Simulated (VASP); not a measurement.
Set up this calculation in VASP 6.6.1, as the native input.

| Property | Result |
| --- | --- |
| Task | single point |
| Functional | PBE |
| Potentials or basis | VASP PAW PBE potentials, release 64 (Al, V_sv, N) |
| Cutoff | 520 eV |
| k mesh | 18 × 18 × 4 |
| Occupations | gaussian, width 0.1 eV |
| Spin | no spin polarisation |
| Dipole correction | no |
| k mesh for the DOS | 27 × 27 × 6 |
| Occupations for the DOS | tetrahedron |
| Further INCAR settings | ALGO = Normal; EDIFF = 1e-06 |

Crystal: Al3V2N5.

```
CELL_PARAMETERS angstrom
2.80229 0.00000 0.00000
-1.40114 2.42685 0.00000
0.00000 0.00000 12.96546
ATOMIC_POSITIONS crystal
Al 0.66667 0.33333 0.90051
Al 0.66667 0.33333 0.09949
Al 0.66667 0.33333 0.50000
V 0.66667 0.33333 0.29946
V 0.66667 0.33333 0.70054
N 0.33333 0.66667 0.00000
N 0.33333 0.66667 0.19819
N 0.33333 0.66667 0.40104
N 0.33333 0.66667 0.59896
N 0.33333 0.66667 0.80181
```

These files were run (other wordings do the same):

POSCAR

```
Al3V2N5
1.0
    2.8022893100      0.0000000000      0.0000000000
   -1.4011446550      2.4268537312      0.0000000000
    0.0000000000      0.0000000000     12.9654558687
Al V N
3 2 5
Direct
    0.6666666667      0.3333333333      0.9005077211
    0.6666666667      0.3333333333      0.0994922789
    0.6666666667      0.3333333333      0.5000000000
    0.6666666667      0.3333333333      0.2994551221
    0.6666666667      0.3333333333      0.7005448779
    0.3333333333      0.6666666667      0.0000000000
    0.3333333333      0.6666666667      0.1981910308
    0.3333333333      0.6666666667      0.4010416035
    0.3333333333      0.6666666667      0.5989583965
    0.3333333333      0.6666666667      0.8018089692
```

INCAR.step1

```
PREC     = Accurate       # precision mode
ENCUT    = 520            # plane-wave cutoff, eV
EDIFF    = 1E-6           # SCF threshold, eV
ISMEAR   = 0              # smearing method
SIGMA    = 0.1            # smearing width, eV
LREAL    = F              # projectors in reciprocal space
LASPH    = T              # aspherical terms in the spheres
NELM     = 80             # most SCF steps
ALGO     = Normal         # electronic algorithm
ISIF     = 2              # what is computed and relaxed
LWAVE    = F              # write WAVECAR
LCHARG   = T              # write CHGCAR
LMAXMIX  = 4              # l up to which the mixer works
GGA      = PE             # functional
NBANDS   = 41             # bands
```

KPOINTS.step1

```
Automatic mesh
0
Gamma
  18 18 4
```

INCAR.step2

```
PREC     = Accurate       # precision mode
ENCUT    = 520            # plane-wave cutoff, eV
EDIFF    = 1E-6           # SCF threshold, eV
ISMEAR   = -5             # smearing method
SIGMA    = 0.1            # smearing width, eV
LREAL    = F              # projectors in reciprocal space
LASPH    = T              # aspherical terms in the spheres
NELM     = 80             # most SCF steps
ALGO     = Normal         # electronic algorithm
ISIF     = 2              # what is computed and relaxed
LWAVE    = F              # write WAVECAR
LCHARG   = F              # write CHGCAR
LMAXMIX  = 4              # l up to which the mixer works
GGA      = PE             # functional
LORBIT   = 11             # projections on sites
NEDOS    = 2001           # points of the DOS
ICHARG   = 11             # starting density
```

KPOINTS.step2

```
Automatic mesh
0
Gamma
  27 27 6
```

Potentials or basis: VASP PAW PBE potentials, release 64 (Al, V_sv, N).

Run with:

```sh
$ cat potpaw_PBE.64/Al/POTCAR potpaw_PBE.64/V_sv/POTCAR potpaw_PBE.64/N/POTCAR > POTCAR
$ cp INCAR.step1 INCAR
$ cp KPOINTS.step1 KPOINTS
$ mpirun -np 1 vasp_std > vasp.out
$ cp INCAR.step2 INCAR
$ cp KPOINTS.step2 KPOINTS
$ mpirun -np 1 vasp_std > vasp.out
```

It gave:

| Quantity | Value |
| --- | --- |
| Valence electrons inside the program's atomic spheres | Al 0.73; V 11.67; N 3.81, 3.77 (each value once) |

Caveat: the run has no spin polarisation.

Run time: 31 min on 1 thread of Intel Xeon 8259CL (shared host), peak memory 0.8 GiB.
